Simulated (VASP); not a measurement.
Input of a VASP 6.6.1 run:

Contents of INCAR:

```
SYSTEM = CoO
PREC = Accurate ; ENCUT = 600
EDIFF = 1E-6 ; ISMEAR = 0
SIGMA = 0.1 ; LREAL = .False.
LASPH = .True. ; NELM = 80
ALGO = Normal ; ISIF = 3
LWAVE = .False. ; LCHARG = .False.
GGA = PE ; IBRION = 2
NSW = 80 ; EDIFFG = -0.01
```

File KPOINTS:

```
regular mesh
0
Gamma
  16 16 16
  0 0 0
```

The input POSCAR:

```
CoO
1.0
    0.0000000000      2.2499728228      2.2499728228
    2.2499728228      0.0000000000      2.2499728228
    2.2499728228      2.2499728228      0.0000000000
Co O
1 1
Direct
    0.0000000000      0.0000000000      0.0000000000
    0.2500000000      0.2500000000      0.2500000000
```

Potentials or basis: VASP PAW PBE potentials, release 64 (Co, O).

Launch:

```bash
$ cat potpaw_PBE.64/Co/POTCAR potpaw_PBE.64/O/POTCAR > POTCAR
$ mpirun -np 1 vasp_std > vasp.out
```

Q: What does it give for the relaxed volume?

A: 10.37 Å³/atom.

Q: Predict the space group after relaxing (to 0.05 Å).

A: F-43m (No. 216).

Step by step:
```tsv
step	energy change (eV)	largest force (eV/Å)	pressure (GPa)	volume (Å³)
1	0.0000	0.0000	-14.10	22.78
2	-0.0597	0.0000	11.89	19.63
3	-0.0988	0.0000	-0.05	20.75
```

Caveat: an odd number of electrons without spin polarisation forces a metal; a magnetic or distorted state may lie lower; the run has no spin polarisation; semilocal functionals often make such compounds metallic where correlation or magnetic order opens a gap, which also shifts bond lengths. Spin polarisation is off, so any magnetic state and its effect on volume and gap are missing.

Cost: the PBE cell relaxation behind this (2 atoms in its input) took 54 s on one MPI rank of Intel Xeon 6975P-C (Granite Rapids). The host was shared with other jobs.
